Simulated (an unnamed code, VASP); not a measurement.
## SiGe: VASP beside the unnamed code

```xyz
4
Lattice="1.9847 1.1713 6.4106 -1.9407 1.0951 6.4106 -0.0440 -2.2664 6.4106" Properties=species:S:1:pos:R:3 pbc="T T T"
Si    0.0095   -0.0004    3.5795
Si   -0.0095    0.0004   15.6523
Ge    0.0121   -0.0003   13.2505
Ge   -0.0121    0.0003    5.9813
```

Change from the starting cell: shear_xy strain +3.9%.

Alike in both runs: task single point; functional PBE; k mesh 8 × 8 × 8; occupations fermi-dirac, width 0.02 eV; no spin polarisation.

|  | VASP | unnamed code |
| --- | --- | --- |
| version | VASP 6.6.1 | unnamed code |
| potentials or method | VASP PAW PBE potentials, release 64 (Si, Ge_d) | plane waves, PAW |
| plane-wave cutoff (eV) | 520 | 420 |
| valence electrons in the cell | 36 | 36 |

The unnamed code gave:

| Item | Value |
| --- | --- |
| pressure (GPa) | 2.3 |
| rms of the force components (eV/Å) | 0.042 |

Task: Which values does VASP return?

Result: Pressure (GPa): 2.2; rms of the force components (eV/Å): 0.043.

Time and hardware:

- unnamed code: 16 s of wall time on 4 threads of an Arm Neoverse N1, started by `dft run input.yaml --threads 4 --pin off --max-ram 3686MiB --backend cpu --events-out ev --progress --plain --runs-dir out`.

Each time is that of a single run on a host shared with other jobs, which can slow it. A time includes anything else that the run computed. The unnamed code was a development build. These times show the scale of the cost.
